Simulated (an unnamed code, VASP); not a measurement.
## Two plane-wave programs on InGaAs

```
In As Ga
1.0
     4.33535    0.00000    0.00000
    -2.16768    3.75453    0.00000
     0.00000    0.00000   17.66953
In As Ga
1 1 1
Direct
  0.33333 0.66667 0.26427
  0.66667 0.33333 0.22638
  0.00000 0.00000 0.38821
```

Alike in both runs: task single point; functional PBE; dispersion D3(BJ); k mesh 6 × 6 × 1; occupations gaussian, width 0.05 eV; collinear spin.

|  | VASP | unnamed code |
| --- | --- | --- |
| version | VASP 6.6.1 | unnamed code |
| potentials or method | VASP PAW PBE potentials, release 64 (In_d, As, Ga_d), cutoff 400 eV | scalar-relativistic, plane waves, PAW |
| valence electrons in the cell | 31 | 41 |

VASP gave:

| Quantity | Value |
| --- | --- |
| gap on the k mesh at the Fermi level (eV) | none |
| rms of the force components (eV/Å) | 0.288 |
| net moment per atom (μB) | 0.00 |

Problem. Which values does the unnamed code return?

Solution. gap on the k mesh at the Fermi level (eV): none; rms of the force components (eV/Å): 0.289; net moment per atom (μB): 0.00.

Atom by atom the forces differ by 0.001 eV/Å (rms over components). A gap of «none» marks a metal or a gap that the smearing closes. VASP's potentials hold 31 valence electrons a cell and the unnamed code's 41, so a difference there can come from the potentials and not from the codes. The unnamed code's warnings: dispersion switch in reach, seeded moment not kept, stability check not made.

Time and hardware:

- unnamed code: 20 s of wall time on 1 thread of an Arm Neoverse V2, started by `dft run input.yaml --threads 1 --pin off --max-ram 3072MiB --backend cpu --events-out ev --progress --plain --runs-dir out`.

Each run was timed once on a host shared with other jobs, which can slow it. A time includes anything else that the run computed. The unnamed code was a development build. These times show the scale of the cost.
